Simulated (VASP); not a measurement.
A run of VASP 6.6.1:

Contents of INCAR:

```
ALGO = Normal
EDIFF = 1E-7
ENCUT = 520
GGA = PS
ISIF = 2
ISMEAR = -1
LASPH = True
LCHARG = False
LREAL = False
LWAVE = False
NBANDS = 32
NELM = 100
PREC = Accurate
SIGMA = 0.112
```

KPOINTS

```
k-points
0
Gamma
  6 6 6
```

File POSCAR:

```
LuGaN2
1.0
    1.6090532517      0.9289873280      5.0670006812
   -1.6090532517      0.9289873280      5.0670006812
    0.0000000000     -1.8579746560      5.0670006812
Ga Lu N
1 1 2
Direct
    1.0141839722      0.0369291807     -0.0440550684
    0.4433742485      0.5521475286      0.4951279140
    0.2323323452      0.2520644454      0.2987874341
    0.7103883791      0.7657302393      0.7643750611
```

Potentials or basis: VASP PAW PBE potentials, release 64 (Ga_d, Lu, N).

Run with:

```bash
$ cat potpaw_PBE.64/Ga_d/POTCAR potpaw_PBE.64/Lu/POTCAR potpaw_PBE.64/N/POTCAR > POTCAR
$ mpirun -np 1 vasp_std > vasp.out
```

Hardware: 1 thread of AMD EPYC 7R13, with other jobs on the host.

**Question.** Estimate the wall time of this run.

**Answer.** It took 10 min on 1 thread of AMD EPYC 7R13, with other jobs on the host, peak memory 0.35 GiB. Counts: scf iterations 15, k points 112.
